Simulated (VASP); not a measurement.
# Sn (Cmce) in VASP: single point with PBE

Aim: the single point of Sn with PBE.

All numbers are computed with VASP 6.6.1; they aren't measurements. Logs are shortened: lines on timing, memory, paths and dates and some standing lists are left out, and cuts for length are marked.

### Step 1. The cell of the first run

It takes space group Cmce (No. 64, orthorhombic). Conventional cell: a = 6.209 Å, b = 4.229 Å, c = 8.189 Å, α = 90.00°, β = 90.00°, γ = 90.00°. Sn (site symmetry m) has 1 Sn at 2.16 Å within 2.9 Å.

### Step 2. Single point, PBE

File INCAR:

```
PREC = Accurate
ENCUT = 500
EDIFF = 1E-6
ISMEAR = -1
SIGMA = 0.1
LREAL = False
LASPH = True
NELM = 120
ALGO = Normal
ISIF = 2
LWAVE = False
LCHARG = False
GGA = PE
NBANDS = 36
GGA_COMPAT = False
```

File KPOINTS:

```
Automatic mesh
0
Gamma
  5 5 3
```

File POSCAR:

```
Sn
1.0
    3.1047210000      2.1142800000      0.0000000000
    3.1047210000     -2.1142800000      0.0000000000
    0.0000000000      0.0000000000     -8.1887230000
Sn
4
Direct
    0.1381000000      0.8619000000      0.8891000000
    0.3619000000      0.6381000000      0.3891000000
    0.8619000000      0.1381000000      0.1109000000
    0.6381000000      0.3619000000      0.6109000000
```

Potentials or basis: VASP PAW PBE potentials, release 64 (Sn_d).

On the command line:

```bash
$ cat potpaw_PBE.64/Sn_d/POTCAR > POTCAR
$ mpirun -np 1 vasp_std > vasp.out
```

OUTCAR:

```text
PREC = Accurate
   ENCUT = 500
   EDIFF = 1E-6
   ISMEAR = -1
   LREAL = False
   LASPH = True
   NELM = 120
   ISIF = 2
   GGA = PE

 ion  position               nearest neighbor table
   1  0.138  0.862  0.889-   3 2.16   4 3.11   4 3.11   3 3.56   3 3.72   3 3.72
   2  0.362  0.638  0.389-   4 2.16   3 3.11   3 3.11   4 3.56   4 3.72   4 3.72
   3  0.862  0.138  0.111-   1 2.16   2 3.11   2 3.11   1 3.56   1 3.72   1 3.72
   4  0.638  0.362  0.611-   2 2.16   1 3.11   1 3.11   2 3.56   2 3.72   2 3.72

  LATTYP: Found a base centered orthorhombic cell.
 ALAT       =     4.2285600000
 B/A-ratio  =     1.4684530904
 C/A-ratio  =     1.9365275649

  Lattice vectors:

 A1 = (  -3.1047210000,   2.1142800000,   0.0000000000)
 A2 = (   3.1047210000,   2.1142800000,   0.0000000000)
 A3 = (   0.0000000000,   0.0000000000,  -8.1887230000)

Analysis of symmetry for initial positions (statically):
=====================================================================
 Subroutine PRICEL returns:
 Original cell was already a primitive cell.

 Routine SETGRP: Setting up the symmetry group for a
 base centered orthorhombic supercell.

 Subroutine GETGRP returns: Found  8 space group operations
 (whereof  4 operations were pure point group operations)
 out of a pool of  8 trial point group operations.

The static configuration has the point symmetry C_2h.
 The point group associated with its full space group is D_2h.

Analysis of symmetry for dynamics (positions and initial velocities):
=====================================================================
 Subroutine PRICEL returns:
 Original cell was already a primitive cell.

 Routine SETGRP: Setting up the symmetry group for a
 base centered orthorhombic supercell.

 Subroutine GETGRP returns: Found  8 space group operations
 (whereof  4 operations were pure point group operations)
 out of a pool of  8 trial point group operations.

The dynamic configuration has the point symmetry C_2h.
 The point group associated with its full space group is D_2h.

 Subroutine INISYM returns: Found  8 space group operations
 (whereof  4 operations are pure point group operations),
 and found     1 'primitive' translations

----------------------------------------------------------------------------------------

                                     Primitive cell

  volume of cell :     107.5056

  direct lattice vectors                    reciprocal lattice vectors
     3.104721000  2.114280000  0.000000000     0.161045067  0.236487126  0.000000000
     3.104721000 -2.114280000  0.000000000     0.161045067 -0.236487126  0.000000000
     0.000000000  0.000000000 -8.188723000     0.000000000  0.000000000 -0.122119163

  length of vectors
     3.756257766  3.756257766  8.188723000     0.286114792  0.286114792  0.122119163

  position of ions in fractional coordinates (direct lattice)
     0.138100000  0.861900000  0.889100000
     0.361900000  0.638100000  0.389100000
     0.861900000  0.138100000  0.110900000
     0.638100000  0.361900000  0.610900000

  ion indices of the primitive-cell ions
   primitive index   ion index
                 1           1
                 2           2
                 3           3
                 4           4

----------------------------------------------------------------------------------------

 KPOINTS: Automatic mesh

Automatic generation of k-mesh.
 Grid dimensions read from file:
 generate k-points for:    5    5    3

 Generating k-lattice:

  Cartesian coordinates                     Fractional coordinates (reciprocal lattice)
     0.032209013  0.047297425  0.000000000     0.200000000  0.000000000  0.000000000
     0.032209013 -0.047297425  0.000000000     0.000000000  0.200000000  0.000000000
     0.000000000  0.000000000 -0.040706388     0.000000000  0.000000000  0.333333333

  Length of vectors
     0.057222958  0.057222958  0.040706388

  Shift w.r.t. Gamma in fractional coordinates (k-lattice)
     0.000000000  0.000000000  0.000000000

 Subroutine IBZKPT returns following result:
 ===========================================

 Found     18 irreducible k-points:

 Following reciprocal coordinates:
            Coordinates               Weight
  0.000000  0.000000  0.000000      1.000000
  0.200000  0.000000  0.000000      4.000000
  0.400000  0.000000  0.000000      4.000000
  0.200000  0.200000  0.000000      2.000000
  0.400000  0.200000  0.000000      4.000000
 -0.400000  0.200000  0.000000      4.000000
[... 10 lines left out ...]
  0.400000  0.400000  0.333333      4.000000
 -0.400000  0.400000  0.333333      4.000000
   k-points           NKPTS =     18   k-points in BZ     NKDIM =     18   number of bands    NBANDS=     36
   number of dos      NEDOS =    301   number of ions     NIONS =      4
   total plane-waves  NPLWV =  47040
   dimension x,y,z NGX =    28 NGY =   28 NGZ =   60
   dimension x,y,z NGXF=    56 NGYF=   56 NGZF=  120
   ions per type =               4
   NGX,Y,Z   is equivalent  to a cutoff of  12.39, 12.39, 12.18 a.u.
   NGXF,Y,Z  is equivalent  to a cutoff of  24.78, 24.78, 24.36 a.u.
 SYSTEM =  unknown system
   PREC   = accura    normal or accurate (medium, high low for compatibility)
   ISTART =      0    job   : 0-new  1-cont  2-samecut
   ICHARG =      2    charge: 1-file 2-atom 10-const
   ISPIN  =      1    spin polarized calculation?
   LNONCOLLINEAR =      F non collinear calculations
   LSORBIT =      F    spin-orbit coupling
   LASPH  =      T    aspherical Exc in radial PAW
   ENCUT  =  500.0 eV  36.75 Ry    6.06 a.u.   6.85  6.85 14.93*2*pi/ulx,y,z
   NELM   =    120;   NELMIN=  2; NELMDL= -5     # of ELM steps
   EDIFF  = 0.1E-05   stopping-criterion for ELM
   LREAL  =      F    real-space projection
   EDIFFG = 0.1E-04   stopping-criterion for IOM
   NSW    =      0    number of steps for IOM
   IBRION =     -1    ionic relax: 0-MD 1-quasi-New 2-CG
   NFREE  =      0    steps in history (QN), initial steepest desc. (CG)
   ISIF   =      2    stress and relaxation
   ISYM   =      2    0-nonsym 1-usesym 2-fastsym
   POTIM  = 0.5000    time-step for ionic-motion
   TEBEG  =    0.0;   TEEND  =   0.0 temperature during run
   PSTRESS=    0.0 pullay stress
   NELECT =      56.0000    total number of electrons
   NUPDOWN=      -1.0000    fix difference up-down
   EMIN   =  10.00;   EMAX   =-10.00  energy-range for DOS
   EFERMI =   0.00;   METHOD = LEGACY
   ISMEAR =    -1;   SIGMA  =   0.10  broadening in eV -4-tet -1-fermi 0-gaus
   EFERMI_NEDOS =   21; number of points for ismear=-14 and -15
   IALGO  =     38    algorithm
   IMIX   =      4    mixing-type and parameters
     AMIX     =   0.40;   BMIX     =  1.00
     AMIX_MAG =   1.60;   BMIX_MAG =  1.00
  volume/ion in A,a.u.               =      26.88       181.37
  Fermi-wavevector in a.u.,A,eV,Ry     =   1.317226  2.489197 23.607269  1.735085
  Thomas-Fermi vector in A             =   2.447283
   LORBIT       =      0    0 simple, 1 ext, 2 COOP (PROOUT), +10 PAW based schemes
   GGA     = PE    functional components
   LHFCALC =     F    Hartree Fock is set to
   AEXX    =    0.0000 exact exchange contribution
   IVDW    =     0    specifies the selected vdW correction
   LEPSILON=     F    determine dielectric tensor
   LRPA    =     F    only Hartree local field effects (RPA)
 non-spin polarized calculation
  energy-cutoff  :      500.00
  volume of cell :      107.51
 maximum number of plane-waves:      2751
   NGX = 13   NGY = 13   NGZ = 29

 number of electron      55.9999997 magnetization

 Free energy of the ion-electron system (eV)
  ---------------------------------------------------
  ext. energy  EPLUGINS =         0.00000000
  ---------------------------------------------------
  free energy    TOTEN  =        -8.15894886 eV

  energy without entropy =       -8.07603120  energy(sigma->0) =       -8.11749003

 E-fermi :   8.1245     XC(G=0): -10.2733

 val. band max:        8.0726199151   @ k =   0.0000   0.0000   0.3333
 cond. band min:       8.1780533911   @ k =   0.4000   0.0000   0.0000
 fundamental gap:      0.1054334760
 Fermi energy:         8.1244986845

 k-point     1 :       0.0000    0.0000    0.0000
  band No.  band energies     occupation
      1     -15.2583      2.00000
      2     -15.1764      2.00000
      3     -14.4226      2.00000
      4     -14.3644      2.00000
      5     -14.3620      2.00000
      6     -14.3099      2.00000
[... 28 lines left out ...]
     35      13.8043      0.00000
     36      15.2267      0.00000

 k-point     2 :       0.2000    0.0000    0.0000
  band No.  band energies     occupation
      1     -15.2488      2.00000
      2     -15.1833      2.00000
      3     -14.4045      2.00000
      4     -14.3645      2.00000
      5     -14.3634      2.00000
      6     -14.3130      2.00000
[... 28 lines left out ...]
     35      14.4132      0.00000
     36      14.8937      0.00000

 k-point     3 :       0.4000    0.0000    0.0000
  band No.  band energies     occupation
      1     -15.2263      2.00000
      2     -15.2018      2.00000
      3     -14.3658      2.00000
      4     -14.3656      2.00000
      5     -14.3641      2.00000
      6     -14.3290      2.00000
[... 28 lines left out ...]
     35      13.8337      0.00000
     36      13.9228      0.00000
[... 508 lines left out ...]
 k-point    17 :       0.4000    0.4000    0.3333
  band No.  band energies     occupation
      1     -15.2392      2.00000
      2     -15.1991      2.00000
      3     -14.3967      2.00000
      4     -14.3710      2.00000
      5     -14.3562      2.00000
      6     -14.3395      2.00000
[... 28 lines left out ...]
     35      14.0459      0.00000
     36      14.1257      0.00000

 k-point    18 :      -0.4000    0.4000    0.3333
  band No.  band energies     occupation
      1     -15.2335      2.00000
      2     -15.2016      2.00000
      3     -14.3835      2.00000
      4     -14.3718      2.00000
      5     -14.3573      2.00000
      6     -14.3368      2.00000
[... 28 lines left out ...]
     35      14.2383      0.00000
     36      15.9542      0.00000

------------------------ aborting loop because EDIFF is reached ----------------------------------------

  FORCE on cell =-STRESS in cart. coord.  units (eV):
  Direction    XX          YY          ZZ          XY          YZ          ZX
  --------------------------------------------------------------------------------------
  -------------------------------------------------------------------------------------
  Total       -1.3219059     16.5816509     40.5626684      0.0000000      0.0000000      0.0000000
  in kB      -19.7006185    247.1195441    604.5132750      0.0000000      0.0000000      0.0000000
  external PRESSURE =     277.3107335 kB  Pullay stress =       0.0000000 kB

 VOLUME and BASIS-vectors are now :
 -----------------------------------------------------------------------------
  energy-cutoff  :      500.00
  volume of cell :      107.51
      direct lattice vectors                 reciprocal lattice vectors
     3.104721000  2.114280000  0.000000000     0.161045067  0.236487126  0.000000000
     3.104721000 -2.114280000  0.000000000     0.161045067 -0.236487126  0.000000000
     0.000000000  0.000000000 -8.188723000     0.000000000  0.000000000 -0.122119163

 POSITION                                       TOTAL-FORCE (eV/Angst)
 -----------------------------------------------------------------------------------
      3.10472     -1.53032     -7.28059         0.000000      7.144830     10.978643
      3.10472     -0.58396     -3.18623         0.000000     -7.144830     10.978643
      3.10472      1.53032     -0.90813         0.000000     -7.144830    -10.978643
      3.10472      0.58396     -5.00249         0.000000      7.144830    -10.978643
 -----------------------------------------------------------------------------------
    total drift:                                0.000000      0.000000     -0.000000

  FREE ENERGIE OF THE ION-ELECTRON SYSTEM (eV)
  ---------------------------------------------------
  free  energy   TOTEN  =        -8.1589488559 eV

  energy  without entropy=       -8.0760311977  energy(sigma->0) =       -8.11749003
```

It took 56 s on 1 thread of Intel Xeon 8481C, shared host; peak memory 0.22 GiB.

What came out:

- Free energy: -8.1589 eV
- Pressure: 27.7 GPa
- Largest force: 13.099 eV/Å
- Band gap on the k mesh: zero (bands 28 and 29 overlap by 3.89 eV)

Forces in eV/Å, atoms in the order of the input:
```
Sn    0.000   7.145  10.979
Sn    0.000  -7.145  10.979
Sn    0.000  -7.145 -10.979
Sn    0.000   7.145 -10.979
```

Stress tensor (GPa, compression positive):
```
-1.97  0.00  0.00
 0.00 24.71  0.00
 0.00  0.00 60.45
```

Caveat: the stress differs along the axes, from -2 to 60 GPa; spin-orbit coupling is left out, which moves the levels of the heavy elements; forces of over 1 eV/Å act on the atoms, so gaps and moduli don't describe the material at rest.

The gap in the log of VASP goes by the Fermi energy; the results here count the filled bands.